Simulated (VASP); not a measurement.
# TaVN2 (P4/mmm) in VASP: a series of runs, part 2 of 2

VASP 6.6.1.

**3. Single point, PBE, collinear spin, ferromagnetic start**

This run uses another cell than the first one, of 10.59 Å³/atom.

INCAR reads:

```
PREC = Accurate ; ENCUT = 520
EDIFF = 1E-7 ; ISMEAR = -1
SIGMA = 0.05 ; LREAL = False
LASPH = True ; NELM = 150
ALGO = Normal ; ISIF = 2
LWAVE = False ; LCHARG = False
ISPIN = 2 ; MAGMOM = 0 2 0 0
LORBIT = 11 ; LMAXMIX = 4
GGA = PE ; NBANDS = 29
```

KPOINTS reads:

```
Automatic mesh
0
Gamma
  9 9 6
```

POSCAR reads:

```
TaVN2
1.0
    3.1096834999      0.0000000000      0.0000000000
    0.0000000000      3.1096834999      0.0000000000
    0.0000000000      0.0000000000      4.3803199011
Ta V N
1 1 2
Direct
    0.0000000000      0.0000000000      0.0000000000
    0.5000000000      0.5000000000      0.5000000000
    0.5000000000      0.5000000000      0.0000000000
    0.0000000000      0.0000000000      0.5000000000
```

Potentials or basis: VASP PAW PBE potentials, release 64 (Ta_pv, V_sv, N).

Started as:

```console
> cat potpaw_PBE.64/Ta_pv/POTCAR potpaw_PBE.64/V_sv/POTCAR potpaw_PBE.64/N/POTCAR > POTCAR
> mpirun -np 1 vasp_std > vasp.out
```

OUTCAR:

```text
PREC = Accurate
   ENCUT = 520
   EDIFF = 1E-7
   ISMEAR = -1
   LREAL = False
   LASPH = True
   NELM = 150
   ISIF = 2
   ISPIN = 2
   LORBIT = 11
   GGA = PE

 ion  position               nearest neighbor table
   1  0.000  0.000  0.000-   4 2.19   4 2.19   3 2.20   3 2.20   3 2.20   3 2.20   2 3.10   2 3.10
                             2 3.10   2 3.10   2 3.10   2 3.10   2 3.10   2 3.10
   2  0.500  0.500  0.500-   3 2.19   3 2.19   4 2.20   4 2.20   4 2.20   4 2.20   1 3.10   1 3.10
                             1 3.10   1 3.10   1 3.10   1 3.10   1 3.10   1 3.10
   3  0.500  0.500  0.000-   2 2.19   2 2.19   1 2.20   1 2.20   1 2.20   1 2.20
[... 1771 lines left out ...]
     0.000000000  3.109683500  0.000000000     0.000000000  0.321576135  0.000000000
     0.000000000  0.000000000  4.380319901     0.000000000  0.000000000  0.228293828

 POSITION                                       TOTAL-FORCE (eV/Angst)
 -----------------------------------------------------------------------------------
      0.00000      0.00000      0.00000         0.000000      0.000000      0.000000
      1.55484      1.55484      2.19016         0.000000      0.000000      0.000000
      1.55484      1.55484      0.00000         0.000000      0.000000      0.000000
      0.00000      0.00000      2.19016         0.000000      0.000000      0.000000
 -----------------------------------------------------------------------------------
    total drift:                                0.000000     -0.000000     -0.000000

  FREE ENERGIE OF THE ION-ELECTRON SYSTEM (eV)
  ---------------------------------------------------
  free  energy   TOTEN  =       -41.1492400277 eV

  energy  without entropy=      -41.1286424065  energy(sigma->0) =      -41.13894122

 total charge

# of ion       s       p       d       tot
------------------------------------------
    1        0.286   6.229   2.297   8.812
    2        2.187   6.181   3.093  11.462
    3        1.230   2.505   0.000   3.735
    4        1.232   2.466   0.000   3.697
--------------------------------------------------
tot          4.934  17.381   5.391  27.706

 magnetization (x)

# of ion       s       p       d       tot
------------------------------------------
    1        0.002  -0.002  -0.074  -0.074
    2        0.009   0.008   1.345   1.362
    3        0.000   0.016   0.000   0.016
    4        0.000   0.014   0.000   0.015
--------------------------------------------------
tot          0.012   0.036   1.271   1.319
```

OSZICAR:

```text
N       E                     dE             d eps       ncg     rms          rms(c)
DAV:   1     0.358168465754E+03    0.35817E+03   -0.18536E+04  6984   0.127E+03
DAV:   2    -0.284776026493E+02   -0.38665E+03   -0.36827E+03  7469   0.408E+02
DAV:   3    -0.487278115901E+02   -0.20250E+02   -0.19785E+02  8153   0.975E+01
[... 11 lines left out ...]
DAV:  15    -0.411491276885E+02   -0.31243E-04   -0.27805E-04  8457   0.116E-01    0.117E-01
DAV:  16    -0.411492290707E+02   -0.10138E-03   -0.15380E-04  7884   0.704E-02    0.598E-02
DAV:  17    -0.411492370954E+02   -0.80246E-05   -0.12188E-04  7670   0.730E-02    0.156E-02
DAV:  18    -0.411492389561E+02   -0.18607E-05   -0.13015E-05  7497   0.254E-02    0.105E-02
DAV:  19    -0.411492400528E+02   -0.10968E-05   -0.51724E-06  8321   0.125E-02    0.387E-03
DAV:  20    -0.411492400277E+02    0.25104E-07   -0.27706E-07  6708   0.346E-03
   1 F= -.41149240E+02 E0= -.41138941E+02  d E =-.205976E-01  mag=     1.4190
```

stdout:

```text
POSCAR found type information on POSCAR TaV N
 POSCAR found :  3 types and       4 ions
 scaLAPACK will be used
 LDA part: xc-table for (Slater+PW92), standard interpolation
 POSCAR, INCAR and KPOINTS ok, starting setup
 FFT: planning ... GRIDC
 FFT: planning ... GRID_SOFT
 FFT: planning ... GRID
 WAVECAR not read
 entering main loop
```

Run time: 3.7 min. Hardware: 1 thread of Intel Xeon 8259CL, shared host; peak memory 0.26 GiB.

Results:

| Item | Value |
| --- | --- |
| Free energy | -41.1492 eV |
| Pressure | -15.0 GPa |
| Net moment | 1.42 μB per cell |
| Site moments | Ta -0.07; V +1.36; N +0.02, +0.01 μB |
| Valence electrons inside the program's atomic spheres | Ta 8.81; V 11.46; N 3.73, 3.70 |

Stress tensor (GPa, compression positive):
```
-14.96   0.00   0.00
  0.00 -14.96   0.00
  0.00   0.00 -15.23
```

Caveat: the cell stands under tension; spin-orbit coupling is left out, which moves the levels of the heavy elements. With open d or f shells a metallic result of PBE can be an artefact of self-interaction; +U or a hybrid may open a gap.

**4. Single point, PBEsol**

This run uses another cell than the first one, of 9.99 Å³/atom.

INCAR reads:

```
ALGO     = Normal         # electronic algorithm
EDIFF    = 1E-6           # SCF threshold, eV
ENCUT    = 520            # plane-wave cutoff, eV
GGA      = PS             # functional
ISIF     = 2              # what is computed and relaxed
ISMEAR   = -1             # smearing method
LASPH    = T              # aspherical terms in the spheres
LCHARG   = F              # write CHGCAR
LREAL    = F              # projectors in reciprocal space
LWAVE    = F              # write WAVECAR
NBANDS   = 25             # bands
NELM     = 100            # most SCF steps
PREC     = Accurate       # precision mode
SIGMA    = 0.05           # smearing width, eV
```

KPOINTS reads:

```
k-points
0
Gamma
  9 9 6
```

POSCAR reads:

```
TaVN2
1.0
    3.0498670000      0.0000000000      0.0000000000
    0.0000000000      3.0498670000      0.0000000000
    0.0000000000      0.0000000000      4.2960620000
Ta V N
1 1 2
Direct
    0.0000000000      0.0000000000      0.0000000000
    0.5000000000      0.5000000000      0.5000000000
    0.5000000000      0.5000000000      0.0000000000
    0.0000000000      0.0000000000      0.5000000000
```

Started as:

```console
> cat potpaw_PBE.64/Ta_pv/POTCAR potpaw_PBE.64/V_sv/POTCAR potpaw_PBE.64/N/POTCAR > POTCAR
> mpirun -np 1 vasp_std > vasp.out
```

Run time: 1.7 min. Hardware: 1 thread of Intel Xeon 8259CL, shared host; peak memory 0.2 GiB.

It converged, with:

| Item | Value |
| --- | --- |
| Free energy | -43.7722 eV |
| Pressure | -11.8 GPa |
| Band gap on the k mesh | zero (bands 17 and 18 overlap by 2.18 eV) |

Stress tensor (GPa, compression positive):
```
-10.98   0.00   0.00
  0.00 -10.98   0.00
  0.00   0.00 -13.53
```

Levels at points of the mesh, in eV from the Fermi level:
```
           k point  band 15  band 16  band 17  band 18  band 19  band 20
(0.00, 0.00, 0.00)    -2.84    -2.83    -1.55    -1.55    -1.48    -0.26
(0.00, 0.00, 0.50)    -4.10    -3.99    -2.49    -0.01     0.61     0.61
```

Caveat: the cell stands under tension; the PAW data sets were made with another functional, which shifts forces and pressure a little; spin-orbit coupling is left out, which moves the levels of the heavy elements; the run has no spin polarisation. With open d or f shells a metallic result of PBEsol can be an artefact of self-interaction; +U or a hybrid may open a gap.

**5. Single point, PBEsol, collinear spin, ferromagnetic start**

This run uses another cell than the first one, of 9.99 Å³/atom.

INCAR reads:

```
  PREC = Accurate
  ENCUT = 520
  EDIFF = 1E-6
  ISMEAR = -1
  SIGMA = 0.05
  LREAL = False
  LASPH = True
  NELM = 150
  ALGO = Normal
  ISIF = 2
  LWAVE = False
  LCHARG = False
  ISPIN = 2
  MAGMOM = 0 2 0 0
  LORBIT = 11
  LMAXMIX = 4
  GGA = PS
  NBANDS = 29
```

KPOINTS reads:

```
Automatic mesh
0
Gamma
  9 9 6
```

POSCAR is that of step 4.

Started as:

```console
> cat potpaw_PBE.64/Ta_pv/POTCAR potpaw_PBE.64/V_sv/POTCAR potpaw_PBE.64/N/POTCAR > POTCAR
> mpirun -np 1 vasp_std > vasp.out
```

Wall time 6.5 min (1 thread of Intel Xeon 8259CL, shared host); peak memory 0.24 GiB.

Results (log left out):

```
Free energy                                           : -43.7722 eV
Pressure                                              : -11.8 GPa
Band gap on the k mesh                                : zero (filled and empty bands overlap)
Net moment                                            : 0.00 μB per cell
Valence electrons inside the program's atomic spheres : Ta 8.96; V 11.55; N 3.76, 3.71
```

Stress tensor (GPa, compression positive):
```
-10.95   0.00   0.00
  0.00 -10.95   0.00
  0.00   0.00 -13.53
```

Levels at points of the mesh, in eV from the Fermi level:
Spin up:
```tsv
k point	band 13	band 14	band 15	band 16	band 17	band 18	band 19	band 20	band 21	band 22
(0.00, 0.00, 0.00)	-4.05	-2.84	-2.84	-2.83	-1.55	-1.55	-1.48	-0.26	-0.17	1.70
(0.00, 0.00, 0.50)	-4.20	-4.10	-4.10	-3.99	-2.49	-0.01	0.61	0.61	1.36	1.98
```
Spin down:
| k point | band 13 | band 14 | band 15 | band 16 | band 17 | band 18 | band 19 | band 20 | band 21 | band 22 |
| --- | --- | --- | --- | --- | --- | --- | --- | --- | --- | --- |
| (0.00, 0.00, 0.00) | -4.05 | -2.84 | -2.84 | -2.83 | -1.55 | -1.55 | -1.48 | -0.26 | -0.17 | 1.70 |
| (0.00, 0.00, 0.50) | -4.20 | -4.10 | -4.10 | -3.99 | -2.49 | -0.01 | 0.61 | 0.61 | 1.36 | 1.98 |

Caveat: the cell stands under tension; the PAW data sets were made with another functional, which shifts forces and pressure a little; spin-orbit coupling is left out, which moves the levels of the heavy elements.

**6. Overview**

| level | spin | cell | gap on the mesh (eV) | pressure (GPa) | moment (μB) |
| --- | --- | --- | --- | --- | --- |
| PBE | collinear, ferromagnetic start | a = 3.090, b = 3.090, c = 4.353 Å, 4 atoms | none | -10.6 | 1.33 |
| PBE | collinear, ferromagnetic start | a = 3.110, b = 3.110, c = 4.380 Å, 4 atoms | none | -15.0 | 1.42 |
| PBEsol | off | a = 3.050, b = 3.050, c = 4.296 Å, 4 atoms | none | -11.8 | - |
| PBEsol | collinear, ferromagnetic start | a = 3.050, b = 3.050, c = 4.296 Å, 4 atoms | none | -11.8 | 0.00 |

Alike in all rows: task single point; potentials or basis VASP PAW PBE potentials, release 64 (Ta_pv, V_sv, N); k mesh 9 × 9 × 6; cutoff (eV) 520; smearing fermi-dirac 0.05 eV.

Caveats: the cell stands under tension; spin-orbit coupling is left out, which moves the levels of the heavy elements; the PAW data sets were made with another functional, which shifts forces and pressure a little (at least some runs).

Absolute energies hang on the potentials; compare differences alone.
